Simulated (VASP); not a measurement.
Input of a VASP 6.6.1 run:

The input INCAR:

```
SYSTEM = TmSb2Cl2
ALGO     = Normal         ! electronic algorithm
EDIFF    = 1E-7           ! SCF threshold, eV
EDIFFG   = -0.04          ! ionic threshold
ENCUT    = 500            ! plane-wave cutoff, eV
GGA      = PE             ! functional
GGA_COMPAT= .False.      
IBRION   = 2              ! ionic algorithm
ISIF     = 3              ! what is computed and relaxed
ISMEAR   = 0              ! smearing method
LASPH    = .True.         ! aspherical terms in the spheres
LCHARG   = .False.        ! write CHGCAR
LMAXMIX  = 6              ! l up to which the mixer works
LREAL    = .False.        ! projectors in reciprocal space
LWAVE    = .False.        ! write WAVECAR
NELM     = 200            ! most SCF steps
NELMIN   = 4            
NSW      = 90             ! ionic steps
PREC     = Accurate       ! precision mode
SIGMA    = 0.1            ! smearing width, eV
```

Contents of KPOINTS:

```
k-points
0
Gamma
  6 6 2
  0 0 0
```

The input POSCAR:

```
TmSb2Cl2
1.0
    4.0965981500      0.0000000000      0.0000000000
   -2.0482990800      3.5477580700      0.0000000000
    0.0000000000      0.0000000000     11.0067386200
Tm Sb Cl
1 2 2
Direct
    0.0000000000      0.0000000000      0.5000000000
    0.6666666700      0.3333333300      0.6607440100
    0.3333333300      0.6666666700      0.3392559900
    0.6666666700      0.3333333300      0.2154780000
    0.3333333300      0.6666666700      0.7845220000
```

Potentials or basis: VASP PAW PBE potentials, release 64 (Tm_3, Sb, Cl), 4f in core.

The run is started by

```bash
$ cat potpaw_PBE.64/Tm_3/POTCAR potpaw_PBE.64/Sb/POTCAR potpaw_PBE.64/Cl/POTCAR > POTCAR
$ mpirun -np 1 vasp_std > vasp.out
```

(1) Predict the space group after relaxing (to 0.1 Å).

(2) What does it give for the band gap on the k mesh?

(3) What does it give for the relaxed volume?

Answers

(1) P-3m1 (No. 164).

(2) zero (an odd number of electrons rules out a gap without spin polarisation).

(3) 34.32 Å³/atom.

Caveat: a cell axis changed by over 15 % at a fixed basis, so the end point is rough; spin-orbit coupling is left out, which moves the levels of the heavy elements; the 4f electrons are frozen in the core, so they carry no moment and show no levels; an odd number of electrons without spin polarisation forces a metal; a magnetic or distorted state may lie lower; the run has no spin polarisation.

Timing: the PBE cell relaxation behind this (5 atoms in its input) needed 11 min on one MPI rank of Intel Xeon 6975P-C (Granite Rapids). The host was shared with other jobs.
